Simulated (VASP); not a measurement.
A run of VASP 6.6.1 is set up as follows.

File INCAR:

```
ALGO = Normal
EDIFF = 1E-7
EDIFFG = -0.005
ENCUT = 500
GGA = PE
GGA_COMPAT = F
IBRION = 2
ISIF = 3
ISMEAR = -1
LASPH = T
LCHARG = F
LREAL = F
LWAVE = F
NELM = 120
NELMIN = 4
NSW = 60
PREC = Accurate
SIGMA = 0.1
```

KPOINTS

```
k-points
0
Gamma
  18 18 18
```

File POSCAR:

```
Ta
1.0
    0.0000000000      2.0923759827      2.0923759827
    2.0923759827      0.0000000000      2.0923759827
    2.0923759827      2.0923759827      0.0000000000
Ta
1
Direct
    0.0000000000      0.0000000000      0.0000000000
```

Potentials or basis: VASP PAW PBE potentials, release 64 (Ta_pv).

Command:

```console
$ cat potpaw_PBE.64/Ta_pv/POTCAR > POTCAR
$ mpirun -np 1 vasp_std > vasp.out
```

What does it give for the relaxed cell?

a = 2.987 Å, b = 2.987 Å, c = 2.987 Å, α = 60.00°, β = 60.00°, γ = 60.00°.

What does it give for the space group after relaxing (to 0.1 Å)?

Fm-3m (No. 225).

Final structure:
```yaml
crystal:
  lattice:
    - [0.00000, 2.11202, 2.11202]
    - [2.11202, 0.00000, 2.11202]
    - [2.11202, 2.11202, 0.00000]
  atoms:
    - { symbol: Ta, position: [0.00000, 0.00000, 0.00000] }
```

The PBE cell relaxation behind this took 52 s of wall time on one MPI rank of Intel Xeon 8481C. The host was shared with other jobs.
